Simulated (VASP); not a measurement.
# La3F (Fm-3m) in VASP: relaxation of cell and atoms with PBE

Aim: the relaxation of cell and atoms of La3F with PBE.

Program: VASP 6.6.1. These are calculated values, not measurements. Logs are shortened: lines on timing, memory, paths and dates and some standing lists are left out, and cuts for length are marked.

## 1. The cell of the first run

It takes space group Fm-3m (No. 225, cubic). The conventional cell has a = 7.472 Å, b = 7.472 Å, c = 7.472 Å, α = 90.00°, β = 90.00°, γ = 90.00°. Within 4.3 Å of La (site symmetry -43m) lie 10 La at 3.24 to 3.74 Å and 4 F at 3.24 Å. La (site symmetry m-3m) has 8 La at 3.24 Å and 6 F at 3.74 Å within 4.3 Å. Within 4.3 Å of F (site symmetry m-3m) lie 14 La at 3.24 to 3.74 Å.

The cell was generated, and may not be a known phase.

## 2. Relaxation of cell and atoms, PBE

The input, INCAR:

```
  PREC = Accurate
  ENCUT = 600
  EDIFF = 1E-7
  ISMEAR = 0
  SIGMA = 0.1
  LREAL = False
  LASPH = True
  NELM = 200
  ALGO = Normal
  ISIF = 3
  LWAVE = False
  LCHARG = False
  GGA = PE
  IBRION = 2
  NSW = 90
  EDIFFG = -0.04
  GGA_COMPAT = False
  NELMIN = 4
  LMAXMIX = 6
```

The input, KPOINTS:

```
Automatic mesh
0
Gamma
  4 4 4
```

The input, POSCAR:

```
La3F
1.0
    0.0000000000      3.7361750400      3.7361750400
    3.7361750400      0.0000000000      3.7361750400
    3.7361750400      3.7361750400      0.0000000000
La F
3 1
Direct
    0.2500000000      0.2500000000      0.2500000000
    0.7500000000      0.7500000000      0.7500000000
    0.0000000000      0.0000000000      0.0000000000
    0.5000000000      0.5000000000      0.5000000000
```

Potentials or basis: VASP PAW PBE potentials, release 64 (La, F).

Run with:

```console
$ cat potpaw_PBE.64/La/POTCAR potpaw_PBE.64/F/POTCAR > POTCAR
$ mpirun -np 1 vasp_std > vasp.out
```

OUTCAR:

```text
PREC = Accurate
   ENCUT = 600
   EDIFF = 1E-7
   ISMEAR = 0
   LREAL = False
   LASPH = True
   NELM = 200
   ISIF = 3
   GGA = PE
   IBRION = 2
   NSW = 90
   EDIFFG = -0.04
   NELMIN = 4

 ion  position               nearest neighbor table
   1  0.250  0.250  0.250-   3 3.24   3 3.24   3 3.24   3 3.24
   2  0.750  0.750  0.750-   3 3.24   3 3.24   3 3.24   3 3.24
   3  0.000  0.000  0.000-   1 3.24   2 3.24   2 3.24   2 3.24   2 3.24   1 3.24   1 3.24   1 3.24

   4  0.500  0.500  0.500-

  LATTYP: Found a face centered cubic cell.
 ALAT       =     7.4723500800

  Lattice vectors:

 A1 = (   0.0000000000,   3.7361750400,   3.7361750400)
 A2 = (   3.7361750400,   0.0000000000,   3.7361750400)
 A3 = (   3.7361750400,   3.7361750400,   0.0000000000)

Analysis of symmetry for initial positions (statically):
=====================================================================
 Subroutine PRICEL returns:
 Original cell was already a primitive cell.

 Routine SETGRP: Setting up the symmetry group for a
 face centered cubic supercell.

 Subroutine GETGRP returns: Found 48 space group operations
 (whereof 48 operations were pure point group operations)
 out of a pool of 48 trial point group operations.

The static configuration has the point symmetry O_h .

Analysis of symmetry for dynamics (positions and initial velocities):
=====================================================================
 Subroutine PRICEL returns:
 Original cell was already a primitive cell.

 Routine SETGRP: Setting up the symmetry group for a
 face centered cubic supercell.

 Subroutine GETGRP returns: Found 48 space group operations
 (whereof 48 operations were pure point group operations)
 out of a pool of 48 trial point group operations.

The dynamic configuration has the point symmetry O_h .

 Subroutine INISYM returns: Found 48 space group operations
 (whereof 48 operations are pure point group operations),
 and found     1 'primitive' translations

----------------------------------------------------------------------------------------

                                     Primitive cell

  volume of cell :     104.3066

  direct lattice vectors                    reciprocal lattice vectors
     0.000000000  3.736175040  3.736175040    -0.133826706  0.133826706  0.133826706
     3.736175040  0.000000000  3.736175040     0.133826706 -0.133826706  0.133826706
     3.736175040  3.736175040  0.000000000     0.133826706  0.133826706 -0.133826706

  length of vectors
     5.283749413  5.283749413  5.283749413     0.231794655  0.231794655  0.231794655

  position of ions in fractional coordinates (direct lattice)
     0.250000000  0.250000000  0.250000000
     0.750000000  0.750000000  0.750000000
     0.000000000  0.000000000  0.000000000
     0.500000000  0.500000000  0.500000000

  ion indices of the primitive-cell ions
   primitive index   ion index
                 1           1
                 2           2
                 3           3
                 4           4

----------------------------------------------------------------------------------------

 KPOINTS: Automatic mesh

Automatic generation of k-mesh.
 Grid dimensions read from file:
 generate k-points for:    4    4    4

 Generating k-lattice:

  Cartesian coordinates                     Fractional coordinates (reciprocal lattice)
    -0.033456677  0.033456677  0.033456677     0.250000000  0.000000000  0.000000000
     0.033456677 -0.033456677  0.033456677     0.000000000  0.250000000  0.000000000
     0.033456677  0.033456677 -0.033456677     0.000000000  0.000000000  0.250000000

  Length of vectors
     0.057948664  0.057948664  0.057948664

  Shift w.r.t. Gamma in fractional coordinates (k-lattice)
     0.000000000  0.000000000  0.000000000

 Subroutine IBZKPT returns following result:
 ===========================================

 Found      8 irreducible k-points:

 Following reciprocal coordinates:
            Coordinates               Weight
  0.000000  0.000000  0.000000      1.000000
  0.250000  0.000000  0.000000      8.000000
  0.500000  0.000000  0.000000      4.000000
  0.250000  0.250000  0.000000      6.000000
  0.500000  0.250000  0.000000     24.000000
 -0.250000  0.250000  0.000000     12.000000
  0.500000  0.500000  0.000000      3.000000
 -0.250000  0.500000  0.250000      6.000000
   k-points           NKPTS =      8   k-points in BZ     NKDIM =      8   number of bands    NBANDS=     24
   number of dos      NEDOS =    301   number of ions     NIONS =      4
   total plane-waves  NPLWV =  74088
   dimension x,y,z NGX =    42 NGY =   42 NGZ =   42
   dimension x,y,z NGXF=    84 NGYF=   84 NGZF=   84
   ions per type =               3   1
   NGX,Y,Z   is equivalent  to a cutoff of  13.21, 13.21, 13.21 a.u.
   NGXF,Y,Z  is equivalent  to a cutoff of  26.43, 26.43, 26.43 a.u.
 SYSTEM =  unknown system
   PREC   = accura    normal or accurate (medium, high low for compatibility)
   ISTART =      0    job   : 0-new  1-cont  2-samecut
   ICHARG =      2    charge: 1-file 2-atom 10-const
   ISPIN  =      1    spin polarized calculation?
   LNONCOLLINEAR =      F non collinear calculations
   LSORBIT =      F    spin-orbit coupling
   LASPH  =      T    aspherical Exc in radial PAW
   ENCUT  =  600.0 eV  44.10 Ry    6.64 a.u.  10.55 10.55 10.55*2*pi/ulx,y,z
   NELM   =    200;   NELMIN=  4; NELMDL= -5     # of ELM steps
   EDIFF  = 0.1E-06   stopping-criterion for ELM
   LREAL  =      F    real-space projection
   EDIFFG = -.4E-01   stopping-criterion for IOM
   NSW    =     90    number of steps for IOM
   IBRION =      2    ionic relax: 0-MD 1-quasi-New 2-CG
   NFREE  =      1    steps in history (QN), initial steepest desc. (CG)
   ISIF   =      3    stress and relaxation
   ISYM   =      2    0-nonsym 1-usesym 2-fastsym
   POTIM  = 0.5000    time-step for ionic-motion
   TEBEG  =    0.0;   TEEND  =   0.0 temperature during run
   PSTRESS=    0.0 pullay stress
   NELECT =      40.0000    total number of electrons
   NUPDOWN=      -1.0000    fix difference up-down
   EMIN   =  10.00;   EMAX   =-10.00  energy-range for DOS
   EFERMI =   0.00;   METHOD = LEGACY
   ISMEAR =     0;   SIGMA  =   0.10  broadening in eV -4-tet -1-fermi 0-gaus
   EFERMI_NEDOS =   21; number of points for ismear=-14 and -15
   IALGO  =     38    algorithm
   IMIX   =      4    mixing-type and parameters
     AMIX     =   0.40;   BMIX     =  1.00
     AMIX_MAG =   1.60;   BMIX_MAG =  1.00
  volume/ion in A,a.u.               =      26.08       175.97
  Fermi-wavevector in a.u.,A,eV,Ry     =   1.189390  2.247621 19.247462  1.414649
  Thomas-Fermi vector in A             =   2.325498
   LORBIT       =      0    0 simple, 1 ext, 2 COOP (PROOUT), +10 PAW based schemes
   GGA     = PE    functional components
   LHFCALC =     F    Hartree Fock is set to
   AEXX    =    0.0000 exact exchange contribution
   IVDW    =     0    specifies the selected vdW correction
   LEPSILON=     F    determine dielectric tensor
   LRPA    =     F    only Hartree local field effects (RPA)
 conjugate gradient relaxation of ions
 non-spin polarized calculation
 Gauss-broadening in eV      SIGMA  =   0.10
  energy-cutoff  :      600.00
  volume of cell :      104.31
 maximum number of plane-waves:      3511
   NGX = 21   NGY = 21   NGZ = 21

--------------------------------------- Ionic step        1  -------------------------------------------

 number of electron      39.9999997 magnetization

 Free energy of the ion-electron system (eV)
  ---------------------------------------------------
  ext. energy  EPLUGINS =         0.00000000
  ---------------------------------------------------
  free energy    TOTEN  =       -17.56515509 eV

  energy without entropy =      -17.51942093  energy(sigma->0) =      -17.54228801

 E-fermi :   8.8069     XC(G=0): -10.1302

 val. band max:        8.8001887745   @ k =   0.2500   0.2500   0.0000
 cond. band min:       8.8318502809   @ k =   0.5000   0.2500   0.0000
 fundamental gap:      0.0316615063
 Fermi energy:         8.8068753712

 k-point     1 :       0.0000    0.0000    0.0000
  band No.  band energies     occupation
      1     -24.1871      2.00000
      2     -23.6715      2.00000
      3     -23.2577      2.00000
      4     -14.0234      2.00000
      5      -8.2290      2.00000
      6      -8.2290      2.00000
[... 16 lines left out ...]
     23      10.2712      0.00000
     24      10.2731      0.00000

 k-point     2 :       0.2500    0.0000    0.0000
  band No.  band energies     occupation
      1     -24.0873      2.00000
      2     -23.7043      2.00000
      3     -23.3395      2.00000
      4     -14.0313      2.00000
      5      -8.4767      2.00000
      6      -8.4449      2.00000
[... 16 lines left out ...]
     23      10.2287      0.00000
     24      10.3373      0.00000
[... 203 lines left out ...]
  FORCE on cell =-STRESS in cart. coord.  units (eV):
  Direction    XX          YY          ZZ          XY          YZ          ZX
  --------------------------------------------------------------------------------------
  -------------------------------------------------------------------------------------
  Total        0.4100762      0.4100762      0.4100762      0.0000000      0.0000000     -0.0000000
  in kB        6.0923962      6.0923962      6.0923962      0.0000000      0.0000000     -0.0000000
  external PRESSURE =       6.0923962 kB  Pullay stress =       0.0000000 kB

 VOLUME and BASIS-vectors are now :
 -----------------------------------------------------------------------------
  energy-cutoff  :      600.00
  volume of cell :      107.84
      direct lattice vectors                 reciprocal lattice vectors
     0.000000000  3.777916288  3.777916288    -0.132348089  0.132348089  0.132348089
     3.777916288 -0.000000000  3.777916288     0.132348089 -0.132348089  0.132348089
     3.777916288  3.777916288 -0.000000000     0.132348089  0.132348089 -0.132348089

 POSITION                                       TOTAL-FORCE (eV/Angst)
 -----------------------------------------------------------------------------------
      1.88896      1.88896      1.88896         0.000000     -0.000000      0.000000
      5.66687      5.66687      5.66687         0.000000      0.000000     -0.000000
      0.00000      3.77792      3.77792        -0.000000     -0.000000     -0.000000
      3.77792      3.77792      3.77792        -0.000000     -0.000000     -0.000000
 -----------------------------------------------------------------------------------
    total drift:                               -0.000000     -0.000000      0.000000

  FREE ENERGIE OF THE ION-ELECTRON SYSTEM (eV)
  ---------------------------------------------------
  free  energy   TOTEN  =       -17.5866387422 eV

  energy  without entropy=      -17.5351426358  energy(sigma->0) =      -17.56089069

--------------------------------------- Ionic step        3  -------------------------------------------

 number of electron      39.9999993 magnetization

 Free energy of the ion-electron system (eV)
  ---------------------------------------------------
  ext. energy  EPLUGINS =         0.00000000
  ---------------------------------------------------
  free energy    TOTEN  =       -17.59384002 eV

  energy without entropy =      -17.54207196  energy(sigma->0) =      -17.56795599

 E-fermi :   8.1528     XC(G=0):  -9.8697

 val. band max:        8.1519558098   @ k =   0.5000   0.5000   0.0000
 cond. band min:       8.2196668796   @ k =   0.5000   0.2500   0.0000
 fundamental gap:      0.0677110698
 Fermi energy:         8.1528411490

 k-point     1 :       0.0000    0.0000    0.0000
  band No.  band energies     occupation
      1     -24.8382      2.00000
      2     -24.4324      2.00000
      3     -24.0664      2.00000
      4     -14.4387      2.00000
      5      -8.8579      2.00000
      6      -8.8579      2.00000
[... 16 lines left out ...]
     23       9.4896      0.00000
     24       9.4896      0.00000

 k-point     2 :       0.2500    0.0000    0.0000
  band No.  band energies     occupation
      1     -24.7568      2.00000
      2     -24.4579      2.00000
      3     -24.1322      2.00000
      4     -14.4444      2.00000
      5      -9.0666      2.00000
      6      -9.0414      2.00000
[... 16 lines left out ...]
     23       9.5076      0.00000
     24       9.6440      0.00000
[... 165 lines left out ...]
  FORCE on cell =-STRESS in cart. coord.  units (eV):
  Direction    XX          YY          ZZ          XY          YZ          ZX
  --------------------------------------------------------------------------------------
  -------------------------------------------------------------------------------------
  Total        0.1455318      0.1455318      0.1455318      0.0000000      0.0000000      0.0000000
  in kB        2.1061865      2.1061865      2.1061865      0.0000000      0.0000000      0.0000000
  external PRESSURE =       2.1061865 kB  Pullay stress =       0.0000000 kB

 VOLUME and BASIS-vectors are now :
 -----------------------------------------------------------------------------
  energy-cutoff  :      600.00
  volume of cell :      110.71
      direct lattice vectors                 reciprocal lattice vectors
     0.000000000  3.811072461  3.811072461    -0.131196666  0.131196666  0.131196666
     3.811072461 -0.000000000  3.811072461     0.131196666 -0.131196666  0.131196666
     3.811072461  3.811072461 -0.000000000     0.131196666  0.131196666 -0.131196666

 POSITION                                       TOTAL-FORCE (eV/Angst)
 -----------------------------------------------------------------------------------
      1.90554      1.90554      1.90554         0.000000      0.000000      0.000000
      5.71661      5.71661      5.71661        -0.000000     -0.000000     -0.000000
      0.00000      0.00000      0.00000         0.000000      0.000000      0.000000
      3.81107      3.81107      3.81107         0.000000      0.000000      0.000000
 -----------------------------------------------------------------------------------
    total drift:                               -0.000000     -0.000000      0.000000

  FREE ENERGIE OF THE ION-ELECTRON SYSTEM (eV)
  ---------------------------------------------------
  free  energy   TOTEN  =       -17.5938400213 eV

  energy  without entropy=      -17.5420719575  energy(sigma->0) =      -17.56795599

 reached required accuracy - stopping structural energy minimisation
```

Wall time 2.9 min (1 thread of Intel Xeon 8481C, shared host); peak memory 0.28 GiB.

What came out:

```yaml
Free_energy: -17.5938 eV
Relaxed_volume: 27.68 Å³/atom
Relaxed_cell: a = 5.390 Å, b = 5.390 Å, c = 5.390 Å, α = 60.00°, β = 60.00°, γ = 60.00°
Space_group_after_relaxing_to_0.1_Å: Fm-3m (No. 225)
Energy_gained_by_relaxing: 7.2 meV/atom
Ionic_steps: 3
Pressure_after_relaxing: 0.2 GPa
Band_gap_on_the_k_mesh: zero (bands 20 and 21 overlap by 1.32 eV)
```

Step by step:
```tsv
step	energy change (eV)	largest force (eV/Å)	pressure (GPa)	volume (Å³)
1	0.0000	0.0000	1.42	104.31
2	-0.0215	0.0000	0.61	107.84
3	-0.0287	0.0000	0.21	110.71
```

Final structure:
```xyz
4
Lattice="0.0000 3.8111 3.8111 3.8111 0.0000 3.8111 3.8111 3.8111 0.0000" Properties=species:S:1:pos:R:3 pbc="T T T"
La    1.9055    1.9055    1.9055
La    5.7166    5.7166    5.7166
La    0.0000    0.0000    0.0000
F     3.8111    3.8111    3.8111
```

Caveat: the k points lie up to 0.36 Å⁻¹ apart in the final cell, too coarse for converged energies and pressures of a metal; spin-orbit coupling is left out, which moves the levels of the heavy elements.

The gap in the log of VASP goes by the Fermi energy; the results here count the filled bands.